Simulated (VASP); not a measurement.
# CdSe4 (P2_1/c) in VASP: single point with PBE

Aim: the single point of CdSe4 with PBE.

All numbers are computed with VASP 6.6.1; they aren't measurements. Logs are shortened: lines on timing, memory, paths and dates and some standing lists are left out, and cuts for length are marked.

## Step 1: The cell of the first run

Symmetry: P2_1/c, No. 14, monoclinic system. Conventional cell: a = 6.599 Å, b = 5.611 Å, c = 8.401 Å, α = 90.00°, β = 105.70°, γ = 90.00°. Cd (site symmetry -1) has 8 Se at 2.62 to 3.60 Å within 3.6 Å. Within 3.1 Å of Se (site symmetry 1) lie 2 Se at 2.37 to 2.44 Å. Se (site symmetry 1) has 1 Se at 2.37 Å and 2 Cd at 2.62 to 3.06 Å within 3.1 Å.

## Step 2: Single point, PBE

The input, INCAR:

```
ALGO = Normal
EDIFF = 1E-7
ENCUT = 520
GGA = PE
ISIF = 2
ISMEAR = 0
LASPH = True
LCHARG = True
LELF = True
LREAL = False
LVHAR = True
LWAVE = False
NBANDS = 47
NELM = 60
PREC = Accurate
SIGMA = 0.02
```

The input, KPOINTS:

```
k-points
0
Gamma
  6 6 4
```

The input, POSCAR:

```
CdSe4
1.0
    6.5982828642      0.0000000000     -0.0839929555
    0.0000000000      5.6107252626      0.0000000000
   -2.1700899643      0.0000000000      8.1161249111
Cd Se
2 8
Direct
    0.0000000000      0.5000000000      0.5000000000
    0.0000000000      0.0000000000      0.0000000000
    0.6695339266      0.4295813326      0.0850323650
    0.3304660734      0.5704186674      0.9149676350
    0.2004808200      0.1955670469      0.8037846351
    0.7995191800      0.8044329531      0.1962153649
    0.3304660734      0.9295813326      0.4149676350
    0.6695339266      0.0704186674      0.5850323650
    0.7995191800      0.6955670469      0.6962153649
    0.2004808200      0.3044329531      0.3037846351
```

Potentials or basis: VASP PAW PBE potentials, release 64 (Cd, Se).

Run with:

```sh
$ cat potpaw_PBE.64/Cd/POTCAR potpaw_PBE.64/Se/POTCAR > POTCAR
$ mpirun -np 1 vasp_std > vasp.out
```

OUTCAR:

```text
EDIFF = 1E-7
   ENCUT = 520
   GGA = PE
   ISIF = 2
   ISMEAR = 0
   LASPH = True
   LREAL = False
   NELM = 60
   PREC = Accurate

 ion  position               nearest neighbor table
   1  0.000  0.500  0.500-   9 2.62  10 2.62   5 3.06   6 3.06
   2  0.000  0.000  0.000-   5 2.62   6 2.62   9 3.06  10 3.06
   3  0.670  0.430  0.085-   6 2.37   4 2.44
   4  0.330  0.570  0.915-   5 2.37   3 2.44
   5  0.200  0.196  0.804-   4 2.37   2 2.62   1 3.06
   6  0.800  0.804  0.196-   3 2.37   2 2.62   1 3.06
   7  0.330  0.930  0.415-  10 2.37   8 2.44
   8  0.670  0.070  0.585-   9 2.37   7 2.44
   9  0.800  0.696  0.696-   8 2.37   1 2.62   2 3.06
  10  0.200  0.304  0.304-   7 2.37   1 2.62   2 3.06

  LATTYP: Found a simple monoclinic cell.
 ALAT       =     6.5988174374
 B/A-ratio  =     0.8502622350
 C/A-ratio  =     1.2731427317
 COS(beta)  =    -0.2705816171

  Lattice vectors:

 A1 = (   6.5982828642,   0.0000000000,  -0.0839929555)
 A2 = (   0.0000000000,   5.6107252626,   0.0000000000)
 A3 = (  -2.1700899643,   0.0000000000,   8.1161249111)

Analysis of symmetry for initial positions (statically):
=====================================================================
 Subroutine PRICEL returns:
 Original cell was already a primitive cell.

 Routine SETGRP: Setting up the symmetry group for a
 simple monoclinic supercell.

 Subroutine GETGRP returns: Found  4 space group operations
 (whereof  2 operations were pure point group operations)
 out of a pool of  4 trial point group operations.

The static configuration has the point symmetry S_2 .
 The point group associated with its full space group is C_2h.

Analysis of symmetry for dynamics (positions and initial velocities):
=====================================================================
 Subroutine PRICEL returns:
 Original cell was already a primitive cell.

 Routine SETGRP: Setting up the symmetry group for a
 simple monoclinic supercell.

 Subroutine GETGRP returns: Found  4 space group operations
 (whereof  2 operations were pure point group operations)
 out of a pool of  4 trial point group operations.

The dynamic configuration has the point symmetry S_2 .
 The point group associated with its full space group is C_2h.

 Subroutine INISYM returns: Found  4 space group operations
[... 119 lines left out ...]
   ISIF   =      2    stress and relaxation
   ISYM   =      2    0-nonsym 1-usesym 2-fastsym
   POTIM  = 0.5000    time-step for ionic-motion
   TEBEG  =    0.0;   TEEND  =   0.0 temperature during run
   PSTRESS=    0.0 pullay stress
   NELECT =      72.0000    total number of electrons
   NUPDOWN=      -1.0000    fix difference up-down
   EMIN   =  10.00;   EMAX   =-10.00  energy-range for DOS
   EFERMI =   0.00;   METHOD = LEGACY
   ISMEAR =     0;   SIGMA  =   0.02  broadening in eV -4-tet -1-fermi 0-gaus
   EFERMI_NEDOS =   21; number of points for ismear=-14 and -15
   IALGO  =     38    algorithm
   IMIX   =      4    mixing-type and parameters
     AMIX     =   0.40;   BMIX     =  1.00
     AMIX_MAG =   1.60;   BMIX_MAG =  1.00
  volume/ion in A,a.u.               =      29.94       202.08
  Fermi-wavevector in a.u.,A,eV,Ry     =   1.017997  1.923735 14.099951  1.036317
  Thomas-Fermi vector in A             =   2.151429
   LORBIT       =      0    0 simple, 1 ext, 2 COOP (PROOUT), +10 PAW based schemes
   GGA     = PE    functional components
   LHFCALC =     F    Hartree Fock is set to
   AEXX    =    0.0000 exact exchange contribution
   IVDW    =     0    specifies the selected vdW correction
   LEPSILON=     F    determine dielectric tensor
   LRPA    =     F    only Hartree local field effects (RPA)
 non-spin polarized calculation
 Gauss-broadening in eV      SIGMA  =   0.02
  energy-cutoff  :      520.00
  volume of cell :      299.45
 maximum number of plane-waves:      8096
 NGX is ok and might be reduce to    50
   NGX = 25   NGY = 21   NGZ = 31

 number of electron      71.9999997 magnetization

 Free energy of the ion-electron system (eV)
  ---------------------------------------------------
  ext. energy  EPLUGINS =         0.00000000
  ---------------------------------------------------
  free energy    TOTEN  =       -30.16563439 eV

  energy without entropy =      -30.16563439  energy(sigma->0) =      -30.16563439

 E-fermi :   1.7510     XC(G=0):  -8.5062

 val. band max:        1.6288758196   @ k =   0.5000   0.0000   0.0000
 cond. band min:       2.3088101369   @ k =   0.0000   0.0000   0.0000
 fundamental gap:      0.6799343174
 Fermi energy:         1.7509654459

 k-point     1 :       0.0000    0.0000    0.0000
  band No.  band energies     occupation
      1     -13.5251      2.00000
      2     -13.2104      2.00000
      3     -12.3130      2.00000
      4     -12.0582      2.00000
      5     -10.4021      2.00000
      6     -10.3897      2.00000
[... 1189 lines left out ...]
     46       6.2708      0.00000
     47       6.6660      0.00000

 [... further k-points ...]

------------------------ aborting loop because EDIFF is reached ----------------------------------------

  FORCE on cell =-STRESS in cart. coord.  units (eV):
  Direction    XX          YY          ZZ          XY          YZ          ZX
  --------------------------------------------------------------------------------------
  -------------------------------------------------------------------------------------
  Total        0.2196591      0.2780762      0.2728718      0.0000000      0.0000000     -0.1163131
  in kB        1.1752813      1.4878406      1.4599946      0.0000000      0.0000000     -0.6223306
  external PRESSURE =       1.3743722 kB  Pullay stress =       0.0000000 kB

 VOLUME and BASIS-vectors are now :
 -----------------------------------------------------------------------------
  energy-cutoff  :      520.00
  volume of cell :      299.45
      direct lattice vectors                 reciprocal lattice vectors
     6.598282864  0.000000000 -0.083992955     0.152072178  0.000000000  0.040661068
     0.000000000  5.610725263  0.000000000     0.000000000  0.178230078  0.000000000
    -2.170089964  0.000000000  8.116124911     0.001573780  0.000000000  0.123632307

 POSITION                                       TOTAL-FORCE (eV/Angst)
 -----------------------------------------------------------------------------------
     -1.08504      2.80536      4.05806        -0.000000     -0.000000      0.000000
      0.00000      0.00000      0.00000         0.000000     -0.000000      0.000000
      4.23325      2.41026      0.63390        -0.003485     -0.024397     -0.006027
      0.19495      3.20046      7.39823         0.003485      0.024397      0.006027
     -0.42146      1.09727      6.50678         0.025467     -0.007970     -0.022859
      4.84965      4.51345      1.52535        -0.025467      0.007970      0.022859
      1.27999      5.21563      3.34017         0.003485     -0.024397      0.006027
      3.14820      0.39510      4.69196        -0.003485      0.024397     -0.006027
      3.76460      3.90264      5.58342        -0.025467     -0.007970      0.022859
      0.66359      1.70809      2.44872         0.025467      0.007970     -0.022859
 -----------------------------------------------------------------------------------
    total drift:                                0.000000     -0.000000     -0.000000

  FREE ENERGIE OF THE ION-ELECTRON SYSTEM (eV)
  ---------------------------------------------------
  free  energy   TOTEN  =       -30.1656343858 eV

  energy  without entropy=      -30.1656343858  energy(sigma->0) =      -30.16563439
```

OSZICAR:

```text
N       E                     dE             d eps       ncg     rms          rms(c)
DAV:   1     0.458314810149E+03    0.45831E+03   -0.31199E+04  5272   0.132E+03
DAV:   2     0.735112153692E+01   -0.45096E+03   -0.43716E+03  6316   0.274E+02
DAV:   3    -0.306017362003E+02   -0.37953E+02   -0.37467E+02  6186   0.790E+01
DAV:   4    -0.312329827701E+02   -0.63125E+00   -0.62890E+00  5741   0.103E+01
DAV:   5    -0.312414096380E+02   -0.84269E-02   -0.84253E-02  6371   0.110E+00    0.115E+01
DAV:   6    -0.303188821792E+02    0.92253E+00   -0.13853E+00  5895   0.803E+00    0.798E+00
DAV:   7    -0.301704353059E+02    0.14845E+00   -0.82572E-01  5828   0.365E+00    0.203E+00
DAV:   8    -0.301649749631E+02    0.54603E-02   -0.10500E-01  5657   0.221E+00    0.578E-01
DAV:   9    -0.301653249943E+02   -0.35003E-03   -0.11225E-02  6088   0.703E-01    0.163E-01
DAV:  10    -0.301655289343E+02   -0.20394E-03   -0.20669E-03  5896   0.282E-01    0.655E-02
DAV:  11    -0.301655964356E+02   -0.67501E-04   -0.19048E-04  5761   0.783E-02    0.293E-02
DAV:  12    -0.301656287511E+02   -0.32315E-04   -0.45247E-05  5755   0.274E-02    0.113E-02
DAV:  13    -0.301656342010E+02   -0.54498E-05   -0.76554E-06  5795   0.161E-02    0.328E-03
DAV:  14    -0.301656343394E+02   -0.13839E-06   -0.78208E-07  6292   0.479E-03    0.134E-03
DAV:  15    -0.301656343858E+02   -0.46419E-07   -0.14953E-07  3925   0.166E-03
   1 F= -.30165634E+02 E0= -.30165634E+02  d E =-.513148E-20
```

It took 33 min on 1 thread of Oxide Virtual Turin-like, shared host; peak memory 0.71 GiB.

What came out:

- Free energy: -30.1656 eV
- Pressure: 0.1 GPa
- Largest force: 0.035 eV/Å
- Band gap on the k mesh: 0.68 eV (least direct gap 0.75 eV)

Forces on the atoms (eV/Å):
```
Cd   0.000  0.000  0.000
Cd   0.000  0.000  0.000
Se  -0.003 -0.024 -0.006
Se   0.003  0.024  0.006
Se   0.025 -0.008 -0.023
Se  -0.025  0.008  0.023
Se   0.003 -0.024  0.006
Se  -0.003  0.024 -0.006
Se  -0.025 -0.008  0.023
Se   0.025  0.008 -0.023
```

Levels at points of the mesh, in eV from the valence-band top:
| k point | band 34 | band 35 | band 36 | band 37 | band 38 | band 39 |
| --- | --- | --- | --- | --- | --- | --- |
| (0.00, 0.00, 0.00) | -1.10 | -0.41 | -0.07 | 0.68 | 1.11 | 1.59 |
| (0.50, 0.00, 0.00) | -0.57 | -0.56 | 0.00 | 0.95 | 1.06 | 1.92 |
| (0.00, 0.50, 0.00) | -0.71 | -0.29 | -0.29 | 1.13 | 1.13 | 1.63 |
| (0.50, 0.50, 0.00) | -1.02 | -0.81 | -0.81 | 1.41 | 1.41 | 1.66 |
| (0.00, 0.00, 0.50) | -1.10 | -0.15 | -0.15 | 1.59 | 1.59 | 1.86 |
| (0.50, 0.00, 0.50) | -0.97 | -0.22 | -0.22 | 1.66 | 1.66 | 2.02 |
| (0.00, 0.50, 0.50) | -1.11 | -0.54 | -0.54 | 1.27 | 1.27 | 1.69 |
| (0.50, 0.50, 0.50) | -1.04 | -0.54 | -0.54 | 1.26 | 1.26 | 1.71 |
